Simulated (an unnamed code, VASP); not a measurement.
## ReS: VASP beside the unnamed code

File POSCAR:

```
ReS
1.0
    0.0000000000      2.4842001446      2.4842001446
    2.4842001446      0.0000000000      2.4842001446
    2.4842001446      2.4842001446      0.0000000000
Re S
1 1
Direct
    0.0000000000      0.0000000000      0.0000000000
    0.5000000000      0.5000000000      0.5000000000
```

File INCAR.step1:

```
SYSTEM = ReS
PREC = Accurate
ENCUT = 520
ISMEAR = 0
SIGMA = 0.1
LREAL = .FALSE.
LASPH = .TRUE.
NELM = 150
ISPIN = 2
MAGMOM = 3.5 0
LMAXMIX = 4
NBANDS = 18
GGA = PE
ALGO = Normal
EDIFF = 1E-4
LWAVE = .TRUE.
LCHARG = .FALSE.
```

INCAR.step2

```
SYSTEM = ReS
PREC = Accurate
ENCUT = 520
EDIFF = 1E-7
ISMEAR = 0
SIGMA = 0.1
LREAL = .FALSE.
LASPH = .TRUE.
NELM = 150
ALGO = Normal
ISIF = 2
LWAVE = .FALSE.
LCHARG = .FALSE.
ISPIN = 2
MAGMOM = 3.5 0
LORBIT = 11
LMAXMIX = 4
METAGGA = R2SCAN
LMIXTAU = .TRUE.
NBANDS = 18
ISTART = 1
```

File KPOINTS:

```
regular mesh
0
G
  14 14 14
  0 0 0
```

Input for the unnamed code:

```yaml
crystal:
  lattice:
    - [0.0, 2.4842001446, 2.4842001446]
    - [2.4842001446, 0.0, 2.4842001446]
    - [2.4842001446, 2.4842001446, 0.0]
  atoms:
    - { symbol: Re, position: [0.0, 0.0, 0.0], spin: 3.5 }
    - { symbol: S, position: [0.5, 0.5, 0.5] }
basis:
  ecutwfc: 500
kpoints:
  mp_grid: { grid: [14, 14, 14] }
hamiltonian:
  xc: r2scan
scf:
  occupations: { method: gaussian, width: 0.1 }
output:
  forces: true
  stress: true
  eigenvalues: true
  populations: true
magnetization:
  spin_polarized: true
```

Alike in both runs: task single point; functional r2SCAN; k mesh 14 × 14 × 14; occupations gaussian, width 0.1 eV; collinear spin.

|  | VASP | unnamed code |
| --- | --- | --- |
| version | VASP 6.6.1 | unnamed code |
| potentials or method | VASP PAW PBE potentials, release 64 (Re, S) | scalar-relativistic, plane waves, PAW |
| plane-wave cutoff (eV) | 520 | 500 |
| valence electrons in the cell | 13 | 21 |

|  | VASP | unnamed code | unnamed code less VASP |
| --- | --- | --- | --- |
| gap on the k mesh at the Fermi level (eV) | none | none | - |
| pressure (GPa) | 1.1 | 0.0 | -1.10 |
| net moment per atom (μB) | 0.99 | 0.99 | +0.002 |
| size of the moment on the site where the two differ most (μB) | 1.95 | 1.47 | -0.483 |

VASP's potentials were made for PBE, not for r2SCAN. Site moments also hang on the region over which each program counts them. A gap of «none» marks a metal or a gap that the smearing closes. VASP's potentials hold 13 valence electrons a cell and the unnamed code's 21, so a difference there can come from the potentials and not from the codes. The unnamed code's warnings: stability check not made.

Spin-orbit coupling is off throughout.

Run times:

|  | VASP | unnamed code |
| --- | --- | --- |
| wall time | not given | 14 s |
| run on | 1 core | 1 thread |
| processor | Intel Xeon 8259CL | virtual AMD Turin (Zen 5) |
| launch command | `mpirun -np 1 vasp_std > vasp.out` | `dft run input.yaml --threads 1 --pin off --max-ram 2560MiB --backend cpu --events-out ev --progress --plain --runs-dir out` |

Each time is that of a single run on a host shared with other jobs, which can slow it. A run may also have computed things that aren't shown. The unnamed code was a development build. These times show the scale of the cost.
